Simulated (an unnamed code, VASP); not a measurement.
**Al2Cu: VASP beside the unnamed code**

```
Al Cu
1.0
     4.08803   -0.12264    0.00000
    -0.12264    4.08803    0.00000
     0.00000    0.00000    2.85133
Al Cu
2 1
Direct
  0.50000 0.00000 0.50000
  0.00000 0.50000 0.50000
  0.00000 0.00000 0.00000
```

Change from the starting cell: strain -0.0600 x Voigt [0, 0, 0, 0, 0, 1], atoms carried along.

Alike in both runs: task single point; functional r2SCAN; k mesh 12 × 12 × 16; occupations gaussian, width 0.15 eV; no spin polarisation.

|  | VASP | unnamed code |
| --- | --- | --- |
| version | VASP 6.6.1 | unnamed code |
| potentials or method | VASP PAW PBE potentials, release 64 (Al, Cu) | scalar-relativistic, plane waves, PAW |
| plane-wave cutoff (eV) | 520 | 500 |
| valence electrons in the cell | 17 | 25 |

The unnamed code gave:

| Property | Result |
| --- | --- |
| gap on the k mesh at the Fermi level (eV) | none |
| pressure (GPa) | 0.3 |
| traceless stress, the component that is largest in VASP (GPa) | 3.13 |

What did VASP give for the same quantities?

gap on the k mesh at the Fermi level (eV): none; pressure (GPa): 0.1; traceless stress, the component that is largest in VASP (GPa): 3.08.

VASP's potentials were made for PBE, not for r2SCAN. A gap of «none» marks a metal or a gap that the smearing closes. VASP's potentials hold 17 valence electrons a cell and the unnamed code's 25, so a difference there can come from the potentials and not from the codes.

Run times:

- unnamed code: 93 s of wall time on 1 thread of an Intel Xeon at 2.5 GHz (Skylake/Cascade Lake), started by `dft run input.yaml --threads 1 --pin off --max-ram 2560MiB --backend cpu --events-out ev --progress --plain --runs-dir out`.

Each run was timed once on a shared host, so it is rough. A time includes anything else that the run computed. The unnamed code was a development build. These times show the scale of the cost.
